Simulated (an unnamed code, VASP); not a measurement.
## One calculation of InSe, two programs

```xyz
12
Lattice="-2.0000 -3.4641 0.0000 2.0000 -3.4641 0.0000 0.0000 0.0000 27.9500" Properties=species:S:1:pos:R:3 pbc="T T T"
In    0.0000    0.0000   19.3924
In    0.0000   -2.3094    2.7591
In    0.0000   -4.6188   11.0757
In    0.0000   -6.9282   22.1918
In    0.0000   -2.3094    5.5584
In    0.0000   -4.6188   13.8751
Se    0.0000   -6.9282    9.7991
Se    0.0000   -2.3094   18.1158
Se    0.0000   -4.6188    1.4824
Se    0.0000   -6.9282   15.1509
Se    0.0000   -2.3094   23.4676
Se    0.0000   -4.6188    6.8342
```

Alike in both runs: task single point; functional PBEsol; k mesh 10 × 10 × 2; occupations gaussian, width 0.03 eV; no spin polarisation.

```csv
,VASP,unnamed code
version,VASP 6.6.1,unnamed code
potentials or method,"VASP PAW PBE potentials, release 64 (In_d, Se)","scalar-relativistic, plane waves, PAW"
plane-wave cutoff (eV),500,420
valence electrons in the cell,114,174
```

|  | VASP | unnamed code | unnamed code less VASP |
| --- | --- | --- | --- |
| gap on the k mesh at the Fermi level (eV) | 0.73 | 0.74 | +0.011 |
| least direct gap on the mesh (eV) | 0.78 | 0.79 | +0.010 |
| pressure (GPa) | 0.2 | 0.1 | -0.06 |
| traceless stress, the component that is largest in VASP (GPa) | -0.31 | -0.30 | +0.009 |
| rms of the force components (eV/Å) | 0.073 | 0.064 | -0.0089 |

VASP's potentials were made for PBE, not for PBEsol. Atom by atom the forces differ by 0.011 eV/Å (rms over components). VASP's potentials hold 114 valence electrons a cell and the unnamed code's 174, so a difference there can come from the potentials and not from the codes.

Run times:

|  | VASP | unnamed code |
| --- | --- | --- |
| wall time | not given | 26 s |
| run on | 1 core | 2 threads |
| processor | Intel Xeon Platinum 8488C (Sapphire Rapids) | Intel Xeon 6975P-C (Granite Rapids) |
| launch command | `mpirun -np 1 vasp_std > vasp.out` | `dft run input.yaml --threads 2 --pin off --max-ram 5120MiB --backend cpu --events-out ev --progress --plain --runs-dir out` |

Each run was timed once on a host shared with other jobs, which can slow it. A time includes anything else that the run computed. The unnamed code was a development build.
